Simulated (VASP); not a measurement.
# Te (C2/m) in VASP: a series of runs

Runs on Te. Level: LDA. Tasks: electric field gradients.

Program: VASP 6.6.1. These are calculated values, not measurements. Logs are shortened: lines on timing, memory, paths and dates and some standing lists are left out, and cuts for length are marked.

## 1. The cell of the first run

The structure is monoclinic, space group C2/m (No. 12). Conventional cell: a = 8.440 Å, b = 4.727 Å, c = 3.946 Å, α = 90.00°, β = 91.89°, γ = 90.00°. Within 4.0 Å of Te (site symmetry m) lie 14 Te at 2.98 to 3.99 Å. Te (site symmetry 2/m) has 14 Te at 2.98 to 3.95 Å within 4.0 Å.

## 2. Electric field gradients, LDA (26.22 Å³/atom)

INCAR

```
PREC = Accurate
ENCUT = 520
EDIFF = 1E-8
ISMEAR = -1
SIGMA = 0.05
LREAL = False
LASPH = True
NELM = 80
ALGO = Normal
ISIF = 2
LWAVE = False
LCHARG = False
GGA = CA
LEFG = True
NBANDS = 16
```

KPOINTS

```
Automatic mesh
0
Gamma
  8 8 8
```

POSCAR

```
Te
1.0
    4.2199390247     -2.3632695060      0.0000000000
    4.2199390247      2.3632695060      0.0000000000
   -0.1300137091      0.0000000000      3.9441146169
Te
3
Direct
    0.6760000000      0.6760000000      0.6750000000
    0.3240000000      0.3240000000      0.3250000000
    0.0000000000      0.0000000000      0.0000000000
```

Potentials or basis: VASP PAW LDA potentials, release 64 (Te).

Command:

```sh
$ cat potpaw_LDA.64/Te/POTCAR > POTCAR
$ mpirun -np 1 vasp_std > vasp.out
```

OUTCAR:

```text
PREC = Accurate
   ENCUT = 520
   EDIFF = 1E-8
   ISMEAR = -1
   LREAL = False
   LASPH = True
   NELM = 80
   ISIF = 2
   GGA = CA

 ion  position               nearest neighbor table
   1  0.676  0.676  0.675-   3 2.98   2 3.03   2 3.03   3 3.09   3 3.09   2 3.23   2 3.68   2 3.68

   2  0.324  0.324  0.325-   3 2.98   1 3.03   1 3.03   3 3.09   3 3.09   1 3.23   1 3.68   1 3.68

   3  0.000  0.000  0.000-   1 2.98   2 2.98   1 3.09   1 3.09   2 3.09   2 3.09

  LATTYP: Found a base centered monoclinic cell.
 ALAT       =     8.4398780494
 B/A-ratio  =     0.5600245625
 C/A-ratio  =     0.4675727418
 COS(beta)  =    -0.0329460833

  Lattice vectors:

 A1 = (   4.2199390247,  -2.3632695060,   0.0000000000)
 A2 = (   4.2199390247,   2.3632695060,   0.0000000000)
 A3 = (  -0.1300137091,   0.0000000000,   3.9441146169)

Analysis of symmetry for initial positions (statically):
=====================================================================
 Subroutine PRICEL returns:
 Original cell was already a primitive cell.

 Routine SETGRP: Setting up the symmetry group for a
 base centered monoclinic supercell.

 Subroutine GETGRP returns: Found  4 space group operations
 (whereof  4 operations were pure point group operations)
 out of a pool of  4 trial point group operations.

The static configuration has the point symmetry C_2h.

Analysis of symmetry for dynamics (positions and initial velocities):
=====================================================================
 Subroutine PRICEL returns:
 Original cell was already a primitive cell.

 Routine SETGRP: Setting up the symmetry group for a
 base centered monoclinic supercell.

 Subroutine GETGRP returns: Found  4 space group operations
 (whereof  4 operations were pure point group operations)
 out of a pool of  4 trial point group operations.

The dynamic configuration has the point symmetry C_2h.

 Subroutine INISYM returns: Found  4 space group operations
 (whereof  4 operations are pure point group operations),
 and found     1 'primitive' translations

----------------------------------------------------------------------------------------

                                     Primitive cell

  volume of cell :      78.6682

  direct lattice vectors                    reciprocal lattice vectors
     4.219939025 -2.363269506  0.000000000     0.118485124 -0.211571299  0.003905741
     4.219939025  2.363269506  0.000000000     0.118485124  0.211571299  0.003905741
    -0.130013709  0.000000000  3.944114617     0.000000000  0.000000000  0.253542328

  length of vectors
     4.836623629  4.836623629  3.946256920     0.242520915  0.242520915  0.253542328

  position of ions in fractional coordinates (direct lattice)
     0.676000000  0.676000000  0.675000000
     0.324000000  0.324000000  0.325000000
     0.000000000  0.000000000  0.000000000

  ion indices of the primitive-cell ions
   primitive index   ion index
                 1           1
                 2           2
                 3           3

----------------------------------------------------------------------------------------

 KPOINTS: Automatic mesh

Automatic generation of k-mesh.
 Grid dimensions read from file:
 generate k-points for:    8    8    8

 Generating k-lattice:

  Cartesian coordinates                     Fractional coordinates (reciprocal lattice)
     0.014810641 -0.026446412  0.000488218     0.125000000  0.000000000 -0.000000000
     0.014810641  0.026446412  0.000488218     0.000000000  0.125000000 -0.000000000
     0.000000000  0.000000000  0.031692791     0.000000000  0.000000000  0.125000000

  Length of vectors
     0.030315114  0.030315114  0.031692791

  Shift w.r.t. Gamma in fractional coordinates (k-lattice)
     0.000000000  0.000000000  0.000000000

 Subroutine IBZKPT returns following result:
 ===========================================

 Found    150 irreducible k-points:

 Following reciprocal coordinates:
            Coordinates               Weight
  0.000000  0.000000  0.000000      1.000000
  0.125000  0.000000 -0.000000      4.000000
  0.250000  0.000000 -0.000000      4.000000
  0.375000  0.000000 -0.000000      4.000000
  0.500000  0.000000 -0.000000      2.000000
  0.125000  0.125000 -0.000000      2.000000
[... 16 lines left out ...]
  0.125000  0.000000  0.125000      4.000000
  0.250000  0.000000  0.125000      4.000000
 [... further k-points ...]
   k-points           NKPTS =    150   k-points in BZ     NKDIM =    150   number of bands    NBANDS=     16
   number of dos      NEDOS =    301   number of ions     NIONS =      3
   total plane-waves  NPLWV =  38880
   dimension x,y,z NGX =    36 NGY =   36 NGZ =   30
   dimension x,y,z NGXF=    72 NGYF=   72 NGZF=   60
   ions per type =               3
   NGX,Y,Z   is equivalent  to a cutoff of  12.37, 12.37, 12.64 a.u.
   NGXF,Y,Z  is equivalent  to a cutoff of  24.75, 24.75, 25.28 a.u.
 SYSTEM =  unknown system
   PREC   = accura    normal or accurate (medium, high low for compatibility)
   ISTART =      0    job   : 0-new  1-cont  2-samecut
   ICHARG =      2    charge: 1-file 2-atom 10-const
   ISPIN  =      1    spin polarized calculation?
   LNONCOLLINEAR =      F non collinear calculations
   LSORBIT =      F    spin-orbit coupling
   LASPH  =      T    aspherical Exc in radial PAW
   ENCUT  =  520.0 eV  38.22 Ry    6.18 a.u.   8.99  8.99  7.34*2*pi/ulx,y,z
   NELM   =     80;   NELMIN=  2; NELMDL= -5     # of ELM steps
   EDIFF  = 0.1E-07   stopping-criterion for ELM
   LREAL  =      F    real-space projection
   EDIFFG = 0.1E-06   stopping-criterion for IOM
   NSW    =      0    number of steps for IOM
   IBRION =     -1    ionic relax: 0-MD 1-quasi-New 2-CG
   NFREE  =      0    steps in history (QN), initial steepest desc. (CG)
   ISIF   =      2    stress and relaxation
   ISYM   =      2    0-nonsym 1-usesym 2-fastsym
   POTIM  = 0.5000    time-step for ionic-motion
   TEBEG  =    0.0;   TEEND  =   0.0 temperature during run
   PSTRESS=    0.0 pullay stress
   NELECT =      18.0000    total number of electrons
   NUPDOWN=      -1.0000    fix difference up-down
   EMIN   =  10.00;   EMAX   =-10.00  energy-range for DOS
   EFERMI =   0.00;   METHOD = LEGACY
   ISMEAR =    -1;   SIGMA  =   0.05  broadening in eV -4-tet -1-fermi 0-gaus
   EFERMI_NEDOS =   21; number of points for ismear=-14 and -15
   IALGO  =     38    algorithm
   IMIX   =      4    mixing-type and parameters
     AMIX     =   0.40;   BMIX     =  1.00
     AMIX_MAG =   1.60;   BMIX_MAG =  1.00
  volume/ion in A,a.u.               =      26.22       176.96
  Fermi-wavevector in a.u.,A,eV,Ry     =   1.001304  1.892190 13.641337  1.002610
  Thomas-Fermi vector in A             =   2.133717
   LORBIT       =      0    0 simple, 1 ext, 2 COOP (PROOUT), +10 PAW based schemes
   GGA     = CA    functional components
   LHFCALC =     F    Hartree Fock is set to
   AEXX    =    0.0000 exact exchange contribution
   IVDW    =     0    specifies the selected vdW correction
   LEPSILON=     F    determine dielectric tensor
   LRPA    =     F    only Hartree local field effects (RPA)
 non-spin polarized calculation
  energy-cutoff  :      520.00
  volume of cell :       78.67
 maximum number of plane-waves:      2136
   NGX = 17   NGY = 17   NGZ = 15

 number of electron      18.0000000 magnetization

 Free energy of the ion-electron system (eV)
  ---------------------------------------------------
  ext. energy  EPLUGINS =         0.00000000
  ---------------------------------------------------
  free energy    TOTEN  =       -11.09029626 eV

  energy without entropy =      -11.07577039  energy(sigma->0) =      -11.08303333

 E-fermi :   9.0482     XC(G=0): -10.5282

 val. band max:        9.0425318800   @ k =   0.1250   0.1250   0.3750
 cond. band min:       9.0548621525   @ k =  -0.2500   0.5000   0.1250
 fundamental gap:      0.0123302724
 Fermi energy:         9.0481927300

 k-point     1 :       0.0000    0.0000    0.0000
  band No.  band energies     occupation
      1      -5.8745      2.00000
      2      -0.5837      2.00000
      3      -0.5394      2.00000
      4       4.2858      2.00000
      5       4.5586      2.00000
      6       5.0796      2.00000
[... 8 lines left out ...]
     15      16.2430      0.00000
     16      16.3158      0.00000

 k-point     2 :       0.1250    0.0000   -0.0000
  band No.  band energies     occupation
      1      -5.7450      2.00000
      2      -0.8496      2.00000
      3      -0.7247      2.00000
      4       3.7139      2.00000
      5       4.1964      2.00000
      6       5.4537      2.00000
[... 8 lines left out ...]
     15      15.8509      0.00000
     16      16.4968      0.00000

 k-point     3 :       0.2500    0.0000   -0.0000
  band No.  band energies     occupation
      1      -5.3593      2.00000
      2      -1.7030      2.00000
      3      -1.0129      2.00000
      4       3.1518      2.00000
      5       4.3224      2.00000
      6       6.0281      2.00000
[... 8 lines left out ...]
     15      15.4285      0.00000
     16      17.3582      0.00000

 k-point     4 :       0.3750    0.0000   -0.0000
  band No.  band energies     occupation
      1      -4.7285      2.00000
      2      -2.7961      2.00000
      3      -1.2257      2.00000
      4       2.7559      2.00000
      5       5.1497      2.00000
      6       6.2903      2.00000
[... 8 lines left out ...]
     15      15.4077      0.00000
     16      15.9571      0.00000
[... 324 lines left out ...]
 k-point    22 :       0.0000    0.0000    0.1250
  band No.  band energies     occupation
      1      -5.7459      2.00000
      2      -1.2204      2.00000
      3      -0.0312      2.00000
      4       4.3443      2.00000
      5       4.6481      2.00000
      6       5.2276      2.00000
[... 8 lines left out ...]
     15      14.9878      0.00000
     16      16.8721      0.00000

 k-point    23 :       0.1250    0.0000    0.1250
  band No.  band energies     occupation
      1      -5.6124      2.00000
      2      -1.3766      2.00000
      3      -0.3008      2.00000
      4       3.6952      2.00000
      5       4.0803      2.00000
      6       5.7440      2.00000
[... 8 lines left out ...]
     15      15.8129      0.00000
     16      16.3083      0.00000

 k-point    24 :       0.2500    0.0000    0.1250
  band No.  band energies     occupation
      1      -5.2231      2.00000
      2      -1.9534      2.00000
      3      -0.7301      2.00000
      4       3.2038      2.00000
      5       3.5724      2.00000
      6       6.5645      2.00000
[... 8 lines left out ...]
     15      16.2736      0.00000
     16      17.0676      0.00000

 [... further k-points ...]
[... 5 lines left out ...]
  --------------------------------------------------------------------------------------
  -------------------------------------------------------------------------------------
  Total        2.5788245      2.6717001      3.1905610      0.0000000      0.0000000      0.4873699
  in kB       52.5210518     54.4125817     64.9798476      0.0000000      0.0000000      9.9259103
  external PRESSURE =      57.3044937 kB  Pullay stress =       0.0000000 kB

 VOLUME and BASIS-vectors are now :
 -----------------------------------------------------------------------------
  energy-cutoff  :      520.00
  volume of cell :       78.67
      direct lattice vectors                 reciprocal lattice vectors
     4.219939025 -2.363269506  0.000000000     0.118485124 -0.211571299  0.003905741
     4.219939025  2.363269506  0.000000000     0.118485124  0.211571299  0.003905741
    -0.130013709  0.000000000  3.944114617     0.000000000  0.000000000  0.253542328

 POSITION                                       TOTAL-FORCE (eV/Angst)
 -----------------------------------------------------------------------------------
      5.61760      0.00000      2.66228        -0.444022      0.000000     -0.204436
      2.69227      0.00000      1.28184         0.444022      0.000000      0.204436
      0.00000      0.00000      0.00000         0.000000      0.000000      0.000000
 -----------------------------------------------------------------------------------
    total drift:                               -0.000000      0.000000      0.000000

  FREE ENERGIE OF THE ION-ELECTRON SYSTEM (eV)
  ---------------------------------------------------
  free  energy   TOTEN  =       -11.0902962573 eV

  energy  without entropy=      -11.0757703930  energy(sigma->0) =      -11.08303333

 Electric field gradients (V/A^2)
---------------------------------------------------------------------
 ion       V_xx      V_yy      V_zz      V_xy      V_xz      V_yz
---------------------------------------------------------------------
   1     105.963   162.701  -268.664     0.000   -48.908     0.000
   2     105.963   162.701  -268.664     0.000   -48.908     0.000
   3     242.544    57.845  -300.390    -0.000    73.214    -0.000
---------------------------------------------------------------------

 Electric field gradients after diagonalization (V/A^2)
 (convention: |V_zz| > |V_xx| > |V_yy|)
----------------------------------------------------------------------
 ion       V_xx      V_yy      V_zz     asymmetry (V_yy - V_xx)/ V_zz
----------------------------------------------------------------------
   1     162.701   112.242  -274.944       0.184
   2     162.701   112.242  -274.944       0.184
   3     252.244    57.845  -310.089       0.627
----------------------------------------------------------------------

           NMR quadrupolar parameters

 Cq : quadrupolar parameter    Cq=e*Q*V_zz/h
 eta: asymmetry parameters     (V_yy - V_xx)/ V_zz
 Q  : nuclear electric quadrupole moment in mb (millibarn)
----------------------------------------------------------------------
 ion       Cq(MHz)       eta       Q (mb)
----------------------------------------------------------------------
   1      -0.665       0.184       1.000
   2      -0.665       0.184       1.000
   3      -0.750       0.627       1.000
----------------------------------------------------------------------
```

It took 2 min on 1 thread of Intel Xeon Platinum 8275CL at 3.00GHz (Skylake/Cascade Lake), shared host; peak memory 0.26 GiB.

Results:

- Free energy: -11.0903 eV
- Pressure: 5.7 GPa
- Largest force: 0.489 eV/Å
- Band gap on the k mesh: zero (bands 9 and 10 overlap by 3.50 eV)
- Largest electric field gradient by atom: Te -274.9, -310.1 (each value once) V/Å²

Forces on the atoms (eV/Å):
```
Te  -0.444  0.000 -0.204
Te   0.444  0.000  0.204
Te   0.000  0.000  0.000
```

Stress tensor (GPa, compression positive):
```
5.25 0.00 0.99
0.00 5.44 0.00
0.99 0.00 6.50
```

Levels at points of the mesh, in eV from the Fermi level:
```csv
k point,band 5,band 6,band 7,band 8,band 9,band 10,band 11,band 12,band 13,band 14
"(0.00, 0.00, 0.00)",-4.49,-3.97,-3.95,-2.20,-1.89,1.57,2.95,3.29,5.71,6.05
"(0.50, 0.00, 0.00)",-2.75,-2.72,-2.63,0.13,0.20,0.46,0.89,2.86,3.64,5.71
"(0.50, 0.50, 0.00)",-3.11,-2.76,-2.33,0.44,0.52,0.62,0.76,2.46,3.32,5.72
"(0.00, 0.00, 0.50)",-3.82,-2.78,-2.70,-1.90,-1.86,-1.82,-1.64,-1.06,2.71,3.01
"(0.50, 0.00, 0.50)",-4.51,-4.42,-3.94,-3.76,1.67,1.88,1.92,3.19,6.74,7.06
"(0.50, 0.50, 0.50)",-4.05,-4.02,-3.96,-3.79,1.53,1.72,2.25,2.66,6.65,7.08
```

Electric field gradients, principal values (V/Å²):
| atom | least | middle | greatest (by size) |
| --- | --- | --- | --- |
| 1 Te | 112.242 | 162.701 | -274.944 |
| 2 Te | 112.242 | 162.701 | -274.944 |
| 3 Te | 57.845 | 252.244 | -310.089 |

Caveat: the cell stands under pressure; without QUAD_EFG the Cq values of the log hold for a quadrupole moment of 1 mb, not for the nuclei; spin-orbit coupling is left out, which moves the levels of the heavy elements.

(Continued in part 2 of 2.)
